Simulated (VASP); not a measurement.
# ZnO (P6_3mc) in VASP: a series of runs

Runs on ZnO. Level: r2SCAN. Tasks: single point, relaxation of cell and atoms.

All numbers are computed with VASP 6.6.1; they aren't measurements. Logs are shortened: lines on timing, memory, paths and dates and some standing lists are left out, and cuts for length are marked.

### 1 The cell of the first run

The structure is hexagonal, space group P6_3mc (No. 186). The conventional cell has a = 3.236 Å, b = 3.236 Å, c = 5.209 Å, α = 90.00°, β = 90.00°, γ = 120.00°. Within 2.6 Å of Zn (site symmetry 3m) lie 4 O at 1.97 to 1.98 Å. Within 2.6 Å of O (site symmetry 3m) lie 4 Zn at 1.97 to 1.98 Å.

### 2 Single point, r2SCAN

The input, POSCAR:

```
ZnO
1.0
    3.2359774672     -0.0000002886      0.0000000000
   -1.6179884837      2.8024388369      0.0000000000
    0.0000000000      0.0000000000      5.2091768627
Zn O
2 2
Direct
    0.6666666667      0.3333333333      0.5001836370
    0.3333333333      0.6666666667      0.0001836370
    0.6666666667      0.3333333333      0.8801263630
    0.3333333333      0.6666666667      0.3801263630
```

The input, INCAR.step1:

```
ALGO = Normal
EDIFF = 1E-5
ENCUT = 660
GGA = PE
GGA_COMPAT = False
ISMEAR = 0
LASPH = True
LCHARG = False
LREAL = False
LWAVE = True
NBANDS = 26
NELM = 120
PREC = Accurate
SIGMA = 0.02
```

The input, INCAR.step2:

```
ALGO = Normal
EDIFF = 1E-6
ENCUT = 660
GGA_COMPAT = False
ISIF = 2
ISMEAR = 0
ISTART = 1
LASPH = True
LCHARG = False
LMIXTAU = True
LREAL = False
LWAVE = False
METAGGA = R2SCAN
NBANDS = 26
NELM = 120
PREC = Accurate
SIGMA = 0.02
```

The input, KPOINTS:

```
k-points
0
Gamma
  9 9 6
```

Potentials or basis: VASP PAW PBE potentials, release 64 (Zn, O).

Started as:

```bash
$ cat potpaw_PBE.64/Zn/POTCAR potpaw_PBE.64/O/POTCAR > POTCAR
$ cp INCAR.step1 INCAR
$ mpirun -np 1 vasp_std > vasp.out
$ cp INCAR.step2 INCAR
$ mpirun -np 1 vasp_std > vasp.out
```

OUTCAR:

```text
EDIFF = 1E-6
   ENCUT = 660
   ISIF = 2
   ISMEAR = 0
   ISTART = 1
   LASPH = True
   LREAL = False
   METAGGA = R2SCAN
   NELM = 120
   PREC = Accurate

 ion  position               nearest neighbor table
   1  0.667  0.333  0.500-   4 1.97   4 1.97   4 1.97   3 1.98
   2  0.333  0.667  0.000-   3 1.97   3 1.97   3 1.97   4 1.98
   3  0.667  0.333  0.880-   2 1.97   2 1.97   2 1.97   1 1.98
   4  0.333  0.667  0.380-   1 1.97   1 1.97   1 1.97   2 1.98

  LATTYP: Found a hexagonal cell.
 ALAT       =     3.2359774672
 C/A-ratio  =     1.6097692013

  Lattice vectors:

 A1 = (   3.2359774672,  -0.0000002886,   0.0000000000)
 A2 = (  -1.6179884837,   2.8024388369,   0.0000000000)
 A3 = (   0.0000000000,   0.0000000000,   5.2091768627)

Analysis of symmetry for initial positions (statically):
=====================================================================
 Subroutine PRICEL returns:
 Original cell was already a primitive cell.

 Routine SETGRP: Setting up the symmetry group for a
 hexagonal supercell.

 Subroutine GETGRP returns: Found 12 space group operations
 (whereof  6 operations were pure point group operations)
 out of a pool of 24 trial point group operations.

The static configuration has the point symmetry C_3v.
 The point group associated with its full space group is C_6v.

Analysis of symmetry for dynamics (positions and initial velocities):
=====================================================================
 Subroutine PRICEL returns:
 Original cell was already a primitive cell.

 Routine SETGRP: Setting up the symmetry group for a
 hexagonal supercell.

 Subroutine GETGRP returns: Found 12 space group operations
 (whereof  6 operations were pure point group operations)
 out of a pool of 24 trial point group operations.

The dynamic configuration has the point symmetry C_3v.
 The point group associated with its full space group is C_6v.

 Subroutine INISYM returns: Found 12 space group operations
 (whereof  6 operations are pure point group operations),
 and found     1 'primitive' translations

----------------------------------------------------------------------------------------

                                     Primitive cell

  volume of cell :      47.2401

  direct lattice vectors                    reciprocal lattice vectors
     3.235977467 -0.000000289  0.000000000     0.309025653  0.178416007  0.000000000
    -1.617988484  2.802438837  0.000000000     0.000000032  0.356832070  0.000000000
     0.000000000  0.000000000  5.209176863     0.000000000  0.000000000  0.191968909

  length of vectors
     3.235977467  3.235977467  5.209176863     0.356832070  0.356832070  0.191968909

  position of ions in fractional coordinates (direct lattice)
     0.666666667  0.333333333  0.500183637
     0.333333333  0.666666667  0.000183637
     0.666666667  0.333333333  0.880126363
     0.333333333  0.666666667  0.380126363

  ion indices of the primitive-cell ions
   primitive index   ion index
                 1           1
                 2           2
                 3           3
                 4           4

----------------------------------------------------------------------------------------

 KPOINTS: k-points

Automatic generation of k-mesh.
 Grid dimensions read from file:
 generate k-points for:    9    9    6

 Generating k-lattice:

  Cartesian coordinates                     Fractional coordinates (reciprocal lattice)
     0.034336184  0.019824001  0.000000000     0.111111111  0.000000000  0.000000000
     0.000000004  0.039648008  0.000000000     0.000000000  0.111111111  0.000000000
     0.000000000  0.000000000  0.031994818     0.000000000  0.000000000  0.166666667

  Length of vectors
     0.039648008  0.039648008  0.031994818

  Shift w.r.t. Gamma in fractional coordinates (k-lattice)
     0.000000000  0.000000000  0.000000000

 Subroutine IBZKPT returns following result:
 ===========================================

 Found     48 irreducible k-points:

 Following reciprocal coordinates:
            Coordinates               Weight
  0.000000  0.000000  0.000000      1.000000
  0.111111 -0.000000  0.000000      6.000000
  0.222222  0.000000  0.000000      6.000000
  0.333333  0.000000  0.000000      6.000000
  0.444444  0.000000  0.000000      6.000000
  0.111111  0.111111  0.000000      6.000000
[... 16 lines left out ...]
  0.333333  0.222222  0.166667     24.000000
  0.333333  0.333333  0.166667      4.000000
 [... further k-points ...]
   k-points           NKPTS =     48   k-points in BZ     NKDIM =     48   number of bands    NBANDS=     26
   number of dos      NEDOS =    301   number of ions     NIONS =      4
   total plane-waves  NPLWV =  37632
   dimension x,y,z NGX =    28 NGY =   28 NGZ =   48
   dimension x,y,z NGXF=    56 NGYF=   56 NGZF=   96
   ions per type =               2   2
   NGX,Y,Z   is equivalent  to a cutoff of  14.38, 14.38, 15.32 a.u.
   NGXF,Y,Z  is equivalent  to a cutoff of  28.77, 28.77, 30.64 a.u.
 SYSTEM =  unknown system
   PREC   = accura    normal or accurate (medium, high low for compatibility)
   ISTART =      1    job   : 0-new  1-cont  2-samecut
   ICHARG =      0    charge: 1-file 2-atom 10-const
   ISPIN  =      1    spin polarized calculation?
   LNONCOLLINEAR =      F non collinear calculations
   LSORBIT =      F    spin-orbit coupling
   LASPH  =      T    aspherical Exc in radial PAW
   ENCUT  =  660.0 eV  48.51 Ry    6.96 a.u.   6.78  6.78 10.91*2*pi/ulx,y,z
   NELM   =    120;   NELMIN=  2; NELMDL=  0     # of ELM steps
   EDIFF  = 0.1E-05   stopping-criterion for ELM
   LREAL  =      F    real-space projection
   EDIFFG = 0.1E-04   stopping-criterion for IOM
   NSW    =      0    number of steps for IOM
   IBRION =     -1    ionic relax: 0-MD 1-quasi-New 2-CG
   NFREE  =      0    steps in history (QN), initial steepest desc. (CG)
   ISIF   =      2    stress and relaxation
   ISYM   =      2    0-nonsym 1-usesym 2-fastsym
   POTIM  = 0.5000    time-step for ionic-motion
   TEBEG  =    0.0;   TEEND  =   0.0 temperature during run
   PSTRESS=    0.0 pullay stress
   NELECT =      36.0000    total number of electrons
   NUPDOWN=      -1.0000    fix difference up-down
   EMIN   =  10.00;   EMAX   =-10.00  energy-range for DOS
   EFERMI =   0.00;   METHOD = LEGACY
   ISMEAR =     0;   SIGMA  =   0.02  broadening in eV -4-tet -1-fermi 0-gaus
   EFERMI_NEDOS =   21; number of points for ismear=-14 and -15
   IALGO  =     38    algorithm
   IMIX   =      4    mixing-type and parameters
     AMIX     =   0.40;   BMIX     =  1.00
     AMIX_MAG =   1.60;   BMIX_MAG =  1.00
  volume/ion in A,a.u.               =      11.81        79.70
  Fermi-wavevector in a.u.,A,eV,Ry     =   1.495336  2.825775 30.423028  2.236029
  Thomas-Fermi vector in A             =   2.607494
   LORBIT       =      0    0 simple, 1 ext, 2 COOP (PROOUT), +10 PAW based schemes
   METAGGA = R2SCAN    functional components
   LHFCALC =     F    Hartree Fock is set to
   AEXX    =    0.0000 exact exchange contribution
   IVDW    =     0    specifies the selected vdW correction
   LEPSILON=     F    determine dielectric tensor
   LRPA    =     F    only Hartree local field effects (RPA)
 non-spin polarized calculation
 Gauss-broadening in eV      SIGMA  =   0.02
  energy-cutoff  :      660.00
  volume of cell :       47.24
 maximum number of plane-waves:      1842
 NGX is ok and might be reduce to    28

 number of electron      35.9999996 magnetization

 Free energy of the ion-electron system (eV)
  ---------------------------------------------------
  ext. energy  EPLUGINS =         0.00000000
  ---------------------------------------------------
  free energy    TOTEN  =       -36.32919864 eV

  energy without entropy =      -36.32919864  energy(sigma->0) =      -36.32919864

 E-fermi :   1.0416     XC(G=0): -11.7047

 val. band max:        0.9149709429   @ k =   0.0000   0.0000   0.0000
 cond. band min:       2.1523527924   @ k =   0.0000   0.0000   0.0000
 fundamental gap:      1.2373818494
 Fermi energy:         1.0415684201

 k-point     1 :       0.0000    0.0000    0.0000
  band No.  band energies     occupation
      1     -18.2283      2.00000
      2     -17.5317      2.00000
      3      -4.9432      2.00000
      4      -4.9432      2.00000
      5      -4.8831      2.00000
      6      -4.8340      2.00000
[... 18 lines left out ...]
     25      16.0309      0.00000
     26      16.0309      0.00000

 k-point     2 :       0.1111   -0.0000    0.0000
  band No.  band energies     occupation
      1     -18.1629      2.00000
      2     -17.5027      2.00000
      3      -5.0163      2.00000
      4      -4.9019      2.00000
      5      -4.8417      2.00000
      6      -4.7731      2.00000
[... 18 lines left out ...]
     25      16.0369      0.00000
     26      16.1860      0.00000

 k-point     3 :       0.2222    0.0000    0.0000
  band No.  band energies     occupation
      1     -17.9889      2.00000
      2     -17.4336      2.00000
      3      -5.1573      2.00000
      4      -4.8315      2.00000
      5      -4.8037      2.00000
      6      -4.6867      2.00000
[... 18 lines left out ...]
     25      15.1451      0.00000
     26      16.1168      0.00000

 k-point     4 :       0.3333    0.0000    0.0000
  band No.  band energies     occupation
      1     -17.7685      2.00000
      2     -17.3694      2.00000
      3      -5.2302      2.00000
      4      -4.8735      2.00000
      5      -4.7108      2.00000
      6      -4.5045      2.00000
[... 18 lines left out ...]
     25      15.1891      0.00000
     26      15.9577      0.00000
[... 496 lines left out ...]
      1     -17.6395      2.00000
      2     -17.3701      2.00000
      3      -5.0482      2.00000
      4      -4.9809      2.00000
      5      -4.6222      2.00000
      6      -4.5601      2.00000
[... 18 lines left out ...]
     25      13.5708      0.00000
     26      16.9074      0.00000

 k-point    23 :       0.3333    0.2222    0.1667
  band No.  band energies     occupation
      1     -17.4979      2.00000
      2     -17.3650      2.00000
      3      -5.0008      2.00000
      4      -4.7878      2.00000
      5      -4.6227      2.00000
      6      -4.4431      2.00000
[... 18 lines left out ...]
     25      14.3562      0.00000
     26      16.0130      0.00000

 k-point    24 :       0.3333    0.3333    0.1667
  band No.  band energies     occupation
      1     -17.4064      2.00000
      2     -17.4064      2.00000
      3      -4.9364      2.00000
      4      -4.6526      2.00000
      5      -4.6526      2.00000
      6      -4.3173      2.00000
[... 18 lines left out ...]
     25      15.0081      0.00000
     26      16.2728      0.00000

 [... further k-points ...]

------------------------ aborting loop because EDIFF is reached ----------------------------------------

  FORCE on cell =-STRESS in cart. coord.  units (eV):
  Direction    XX          YY          ZZ          XY          YZ          ZX
  --------------------------------------------------------------------------------------
  -------------------------------------------------------------------------------------
  Total        0.1911493      0.1911493      0.1785533     -0.0000000     -0.0000000      0.0000000
  in kB        6.4829492      6.4829492      6.0557467     -0.0000000     -0.0000000      0.0000000
  external PRESSURE =       6.3405483 kB  Pullay stress =       0.0000000 kB

 VOLUME and BASIS-vectors are now :
 -----------------------------------------------------------------------------
  energy-cutoff  :      660.00
  volume of cell :       47.24
      direct lattice vectors                 reciprocal lattice vectors
     3.235977467 -0.000000289  0.000000000     0.309025653  0.178416007  0.000000000
    -1.617988484  2.802438837  0.000000000     0.000000032  0.356832070  0.000000000
     0.000000000  0.000000000  5.209176863     0.000000000  0.000000000  0.191968909

 POSITION                                       TOTAL-FORCE (eV/Angst)
 -----------------------------------------------------------------------------------
      1.61799      0.93415      2.60555        -0.000000     -0.000000      0.005716
      0.00000      1.86829      0.00096         0.000000      0.000000      0.005716
      1.61799      0.93415      4.58473         0.000000     -0.000000     -0.005716
      0.00000      1.86829      1.98015        -0.000000      0.000000     -0.005716
 -----------------------------------------------------------------------------------
    total drift:                               -0.000000      0.000000      0.009961

  FREE ENERGIE OF THE ION-ELECTRON SYSTEM (eV)
  ---------------------------------------------------
  free  energy   TOTEN  =       -36.3291986447 eV

  energy  without entropy=      -36.3291986447  energy(sigma->0) =      -36.32919864
```

Wall time 7.3 min (1 thread of Oxide Virtual Turin-like, shared host); peak memory 0.2 GiB.

What came out:

```yaml
Free_energy: -36.3292 eV
Pressure: 0.6 GPa
Largest_force: 0.006 eV/Å
Band_gap_on_the_k_mesh: 1.24 eV
```

Forces on the atoms (eV/Å):
```
Zn   0.000  0.000  0.006
Zn   0.000  0.000  0.006
O    0.000  0.000 -0.006
O    0.000  0.000 -0.006
```

Caveat: the PAW data sets were made with another functional, which shifts forces and pressure a little.

### 3 Relaxation of cell and atoms, r2SCAN

This run uses another cell than the first one, of 12.32 Å³/atom.

The input, POSCAR:

```
ZnO
1.0
    3.2796038170     -0.0000002924      0.0000000000
   -1.6398016552      2.8402203661      0.0000000000
    0.0000000000      0.0000000000      5.2887535928
Zn O
2 2
Direct
    0.6666666667      0.3333333333      0.5003055084
    0.3333333333      0.6666666667      0.0003055084
    0.6666666667      0.3333333333      0.8800044916
    0.3333333333      0.6666666667      0.3800044916
```

The input, INCAR.step1:

```
SYSTEM = ZnO
  PREC = Accurate
  ENCUT = 660
  ISMEAR = 0
  SIGMA = 0.02
  LREAL = .False.
  LASPH = .True.
  NELM = 120
  GGA = PE
  ALGO = Normal
  EDIFF = 1E-5
  LWAVE = .True.
  LCHARG = .False.
  GGA_COMPAT = .False.
  IBRION = 2
  ISIF = 3
  EDIFFG = -0.005
  NELMIN = 4
  NSW = 100
```

The input, INCAR.step2:

```
SYSTEM = ZnO
  PREC = Accurate
  ENCUT = 660
  EDIFF = 1E-7
  ISMEAR = 0
  SIGMA = 0.02
  LREAL = .False.
  LASPH = .True.
  NELM = 120
  ALGO = Normal
  ISIF = 3
  LWAVE = .False.
  LCHARG = .False.
  METAGGA = R2SCAN
  LMIXTAU = .True.
  IBRION = 2
  NSW = 70
  EDIFFG = -0.02
  ISTART = 1
  GGA_COMPAT = .False.
  NELMIN = 4
```

The input, KPOINTS:

```
regular mesh
0
Gamma
  9 9 6
  0 0 0
```

Potentials or basis: VASP PAW PBE potentials, release 64 (Zn, O).

Started as:

```bash
$ cat potpaw_PBE.64/Zn/POTCAR potpaw_PBE.64/O/POTCAR > POTCAR
$ cp INCAR.step1 INCAR
$ mpirun -np 1 vasp_std > vasp.out
$ cp INCAR.step2 INCAR
$ mpirun -np 1 vasp_std > vasp.out
```

OUTCAR:

```text
SYSTEM = ZnO
   PREC = Accurate
   ENCUT = 660
   EDIFF = 1E-7
   ISMEAR = 0
   LREAL = .False.
   LASPH = .True.
   NELM = 120
   ISIF = 3
   METAGGA = R2SCAN
   IBRION = 2
   NSW = 70
   EDIFFG = -0.02
   ISTART = 1
   NELMIN = 4

 ion  position               nearest neighbor table
   1  0.667  0.333  0.500-   4 2.00   4 2.00   4 2.00   3 2.01
   2  0.333  0.667  0.000-   3 2.00   3 2.00   3 2.00   4 2.01
   3  0.667  0.333  0.880-   2 2.00   2 2.00   2 2.00   1 2.01
   4  0.333  0.667  0.380-   1 2.00   1 2.00   1 2.00   2 2.01

  LATTYP: Found a hexagonal cell.
 ALAT       =     3.2796038170
 C/A-ratio  =     1.6126196602

  Lattice vectors:

 A1 = (   3.2796038170,  -0.0000002924,   0.0000000000)
 A2 = (  -1.6398016552,   2.8402203661,   0.0000000000)
 A3 = (   0.0000000000,   0.0000000000,   5.2887535928)

Analysis of symmetry for initial positions (statically):
=====================================================================
[... 183 lines left out ...]

  FORCE on cell =-STRESS in cart. coord.  units (eV):
  Direction    XX          YY          ZZ          XY          YZ          ZX
  --------------------------------------------------------------------------------------
  -------------------------------------------------------------------------------------
  Total       -1.5563690     -1.5563690     -1.6266910     -0.0000000      0.0000000      0.0000000
  in kB      -50.6170040    -50.6170040    -52.9040492     -0.0000000      0.0000000      0.0000000
  external PRESSURE =     -51.3793524 kB  Pullay stress =       0.0000000 kB
[... 63 lines left out ...]
--------------------------------------- Ionic step        3  -------------------------------------------

 number of electron      35.9999998 magnetization

 Free energy of the ion-electron system (eV)
  ---------------------------------------------------
  ext. energy  EPLUGINS =         0.00000000
  ---------------------------------------------------
  free energy    TOTEN  =       -36.33467374 eV

  energy without entropy =      -36.33467374  energy(sigma->0) =      -36.33467374

 E-fermi :   0.9899     XC(G=0): -11.6865

 val. band max:        0.8861939669   @ k =   0.0000   0.0000   0.0000
 cond. band min:       2.1177529219   @ k =   0.0000   0.0000   0.0000
 fundamental gap:      1.2315589550
 Fermi energy:         0.9898836639

 k-point     1 :       0.0000    0.0000    0.0000
  band No.  band energies     occupation
      1     -18.2310      2.00000
      2     -17.5405      2.00000
      3      -4.9550      2.00000
      4      -4.9550      2.00000
      5      -4.9016      2.00000
      6      -4.8433      2.00000
[... 589 lines left out ...]
     21       9.3614      0.00000
     22       9.5416      0.00000

 [... further k-points ...]

------------------------ aborting loop because EDIFF is reached ----------------------------------------

  FORCE on cell =-STRESS in cart. coord.  units (eV):
  Direction    XX          YY          ZZ          XY          YZ          ZX
  --------------------------------------------------------------------------------------
  -------------------------------------------------------------------------------------
  Total        0.0654338      0.0654338      0.0375365      0.0000000     -0.0000000      0.0000000
  in kB        2.2123141      2.2123141      1.2691080      0.0000000     -0.0000000      0.0000000
  external PRESSURE =       1.8979120 kB  Pullay stress =       0.0000000 kB
[... 19 lines left out ...]
  FREE ENERGIE OF THE ION-ELECTRON SYSTEM (eV)
  ---------------------------------------------------
  free  energy   TOTEN  =       -36.3346737413 eV

  energy  without entropy=      -36.3346737413  energy(sigma->0) =      -36.33467374

 reached required accuracy - stopping structural energy minimisation
```

It took 29 min on 1 thread of Oxide Virtual Turin-like, shared host; peak memory 0.21 GiB.

What came out:

| Property | Result |
| --- | --- |
| Free energy | -36.3347 eV |
| Relaxed volume | 11.85 Å³/atom |
| Relaxed cell | a = 3.238 Å, b = 3.238 Å, c = 5.219 Å, α = 90.00°, β = 90.00°, γ = 120.00° |
| Space group after relaxing (to 0.1 Å) | P6_3mc (No. 186) |
| Energy gained by relaxing | 8.0 meV/atom |
| Ionic steps | 3 |
| Pressure after relaxing | 0.2 GPa |
| Band gap on the k mesh | 1.23 eV |

Forces on the atoms (eV/Å):
```
Zn   0.000  0.000  0.002
Zn   0.000  0.000  0.002
O    0.000  0.000 -0.002
O    0.000  0.000 -0.002
```

Stress tensor (GPa, compression positive):
```
0.22 0.00 0.00
0.00 0.22 0.00
0.00 0.00 0.13
```

The path:
```tsv
step	energy change (eV)	largest force (eV/Å)	pressure (GPa)	volume (Å³)
1	0.0000	0.0156	-5.14	49.26
2	-0.0235	0.0033	3.19	46.50
3	-0.0319	0.0023	0.19	47.39
```

Final structure:
```
Zn O
1.0
     3.23806    0.00000    0.00000
    -1.61903    2.80424    0.00000
     0.00000    0.00000    5.21874
Zn O
2 2
Direct
  0.66667 0.33333 0.50040
  0.33333 0.66667 0.00040
  0.66667 0.33333 0.87991
  0.33333 0.66667 0.37991
```

Caveat: the PAW data sets were made with another functional, which shifts forces and pressure a little.
